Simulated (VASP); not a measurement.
Hf8O16F (a cell with a defect): single point with PBE

System: Hf8O16F (a cell with a defect).

```
Hf O F
1.0
     0.00000    5.06970    5.10173
     5.29432    0.00000    5.10173
     5.29432    5.06970    0.00000
Hf O F
8 16 1
Direct
  0.34183 0.03850 0.96379
  0.80010 0.54482 0.45750
  0.32685 0.54869 0.91726
  0.84500 0.97559 0.46236
  0.27432 0.06403 0.45101
  0.76839 0.53296 0.96170
  0.32995 0.51445 0.42175
  0.81635 0.04930 0.93847
  0.60682 0.24420 0.31427
  0.52064 0.78607 0.57416
  0.40548 0.40268 0.70201
  0.87220 0.84397 0.23223
  0.18342 0.43196 0.29307
  0.69060 0.91423 0.80542
  0.41480 0.69748 0.02994
  0.91283 0.19704 0.52057
  0.19069 0.89646 0.32474
  0.68455 0.39906 0.82900
  0.46076 0.12183 0.10389
  0.96545 0.61881 0.61585
  0.99243 0.18194 0.98874
  0.64249 0.60703 0.25524
  0.10716 0.84512 0.78903
  0.27525 0.17488 0.66006
  0.04629 0.45112 0.03805
```

| Property | Result |
| --- | --- |
| Program | VASP 6.6.1 |
| Task | single point |
| Functional | PBE |
| Potentials or basis | VASP PAW PBE potentials, release 64 (Hf_pv, O, F) |
| Cutoff | 520 eV |
| k mesh | 1 × 1 × 1 |
| Occupations | fermi-dirac, width 0.01 eV |
| Spin | collinear spin |
| Starting moments | [-0.01, 0.0, 0.0, 0.0, 0.0, 0.0, 0.0, 0.0, 0.52, 0.05, 0.0, 0.0, 0.0, 0.0, 0.0, 0.0, 0.01, 0.01, 0.0, 0.01, 0.37, 0.01, 0.0, 0.0, 0.07] μB |
| Fixed moment | 1 μB |
| Dipole correction | no |
| Further INCAR settings | ALGO = Normal; EDIFF = 1e-06; NBANDS = 114 |

```json
{
  "Pressure": "0.7 GPa",
  "Largest force": "0.108 eV/Å",
  "Net moment": "1.00 μB per cell",
  "Site moments": "Hf -0.02, +0.00, -0.00, -0.01 (each value once); O +0.20, +0.01, +0.00, -0.00, +0.33, +0.35 (each value once); F -0.00 μB",
  "Valence electrons inside the program's atomic spheres": "Hf 8.36, 8.37, 8.41, 8.33, 8.34, 8.28, 8.38 (each value once); O 5.01, 5.08, 5.11, 5.10, 5.13, 5.15, 5.12, 5.09, 5.02 (each value once); F 6.16"
}
```

Forces on the atoms (eV/Å):
```
Hf  -0.020  0.035  0.004
Hf   0.075 -0.053 -0.007
Hf  -0.045 -0.032  0.007
Hf  -0.029  0.065 -0.031
Hf   0.048 -0.003 -0.025
Hf   0.034 -0.014 -0.004
Hf  -0.060  0.036 -0.032
Hf   0.063  0.023  0.017
O    0.010  0.074  0.078
O   -0.052 -0.049 -0.018
O    0.057 -0.073  0.009
O    0.033 -0.036 -0.025
O    0.012  0.072  0.000
O   -0.009 -0.054 -0.028
O   -0.031  0.034  0.004
O   -0.003  0.036  0.043
O    0.035 -0.049 -0.021
O    0.031  0.017 -0.011
O   -0.044 -0.010 -0.048
O    0.034 -0.050  0.013
O   -0.083 -0.016  0.023
O   -0.033  0.044 -0.011
O    0.040  0.051 -0.003
O   -0.042  0.017  0.034
F   -0.018 -0.065  0.034
```

Stress tensor (GPa, compression positive):
```
-2.71 -0.07  1.14
-0.07  0.37  3.68
 1.14  3.68  4.35
```

Wall time 3.9 min on 1 thread of Intel Xeon 8481C, with other jobs on the host, peak memory 0.53 GiB.

Caveat: the k points lie up to 1.06 Å⁻¹ apart, too coarse for converged energies, forces and pressures; the total moment is fixed, so each spin has its own Fermi level and the state may be an excited one.
